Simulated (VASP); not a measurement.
A run of VASP 6.6.1 is set up as follows.

POSCAR

```
SnSe2
1.0
    3.8022014991      0.0000000000      0.0000000000
   -1.9011007496      3.2928030886      0.0000000000
    0.0000000000      0.0000000000      6.5611313158
Sn Se
1 2
Direct
    0.0000000000      0.0000000000      0.0000000000
    0.3333333333      0.6666666667      0.2413232169
    0.6666666667      0.3333333333      0.7586767831
```

INCAR.step1

```
PREC = Accurate
ENCUT = 550
ISMEAR = 0
SIGMA = 0.01
LREAL = F
LASPH = T
NELM = 120
NBANDS = 20
GGA = PE
ALGO = Normal
EDIFF = 1E-5
LWAVE = T
LCHARG = F
GGA_COMPAT = F
```

INCAR.step2

```
PREC = Accurate
ENCUT = 550
EDIFF = 1E-6
ISMEAR = 0
SIGMA = 0.01
LREAL = F
LASPH = T
NELM = 120
ALGO = Normal
ISIF = 2
LWAVE = F
LCHARG = F
METAGGA = R2SCAN
LMIXTAU = T
NBANDS = 20
ISTART = 1
GGA_COMPAT = F
```

KPOINTS

```
Automatic mesh
0
Gamma
  6 6 4
```

Potentials or basis: VASP PAW PBE potentials, release 64 (Sn_d, Se).

The run is started by

```sh
$ cat potpaw_PBE.64/Sn_d/POTCAR potpaw_PBE.64/Se/POTCAR > POTCAR
$ cp INCAR.step1 INCAR
$ mpirun -np 1 vasp_std > vasp.out
$ cp INCAR.step2 INCAR
$ mpirun -np 1 vasp_std > vasp.out
```

What does it give for the pressure?

1.1 GPa.

What does it give for the largest force?

0.032 eV/Å.

What does it give for the band gap on the k mesh?

0.99 eV (least direct gap 1.47 eV).

Stress tensor (GPa, compression positive):
```
1.53 0.00 0.00
0.00 1.53 0.00
0.00 0.00 0.21
```

Caveat: the cell differs from its parent crystal (in-plane strain -0.01); the PAW data sets were made with another functional, which shifts forces and pressure a little; spin-orbit coupling is left out, which moves the levels of the heavy elements. A k mesh can miss the band edges.

Timing: the r2SCAN single point behind this (3 atoms in its input) took 2.9 min of wall time on one MPI rank of Intel Xeon 8481C. The host was shared with other jobs, which can slow a run.
